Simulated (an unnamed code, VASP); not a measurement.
# Two plane-wave programs on GeSb4Te4

```
CELL_PARAMETERS angstrom
4.26661 0.00000 0.00000
-2.13330 3.69499 0.00000
0.00000 0.00000 17.00671
ATOMIC_POSITIONS crystal
Ge 0.00000 0.00000 0.00000
Sb 0.33333 0.66667 0.54586
Sb 0.66667 0.33333 0.45414
Sb 0.66667 0.33333 0.78736
Sb 0.33333 0.66667 0.21264
Te 0.33333 0.66667 0.90322
Te 0.66667 0.33333 0.09678
Te 0.00000 0.00000 0.68674
Te 0.00000 0.00000 0.31326
```

Alike in both runs: task relaxation of cell and atoms; functional PBEsol; k mesh 12 × 12 × 2; occupations gaussian, width 0.1 eV; no spin polarisation.

|  | VASP | unnamed code |
| --- | --- | --- |
| version | VASP 6.6.1 | unnamed code |
| potentials or method | VASP PAW PBE potentials, release 64 (Ge_d, Sb, Te) | scalar-relativistic, plane waves, PAW |
| plane-wave cutoff (eV) | 600 | 420 |
| valence electrons in the cell | 58 | 138 |

The unnamed code gave:

| Item | Value |
| --- | --- |
| gap on the k mesh at the Fermi level, each at its own relaxed structure (eV) | none |
| relaxed volume (Å³/atom) | 29.79 |
| relaxed length of the cell vector where the two differ most in proportion (Å) | 17.007 |

Problem. What did VASP give for the same quantities?

Solution. gap on the k mesh at the Fermi level, each at its own relaxed structure (eV): none; relaxed volume (Å³/atom): 29.79; relaxed length of the cell vector where the two differ most in proportion (Å): 16.978.

VASP's potentials were made for PBE, not for PBEsol. A gap of «none» marks a metal or a gap that the smearing closes. VASP's potentials hold 58 valence electrons a cell and the unnamed code's 138, so a difference there can come from the potentials and not from the codes.

Spin-orbit coupling is off throughout.

Cost of the runs:

- unnamed code: 148 s of wall time on 2 threads of an AMD EPYC (Zen 3), started by `dft run input.yaml --threads 2 --pin off --max-ram 5120MiB --backend cpu --events-out ev --progress --plain --runs-dir out`.

Each run was timed once on a shared host, so it is rough. The unnamed code's time covers its whole relaxation, of 2 steps. The unnamed code was a development build.
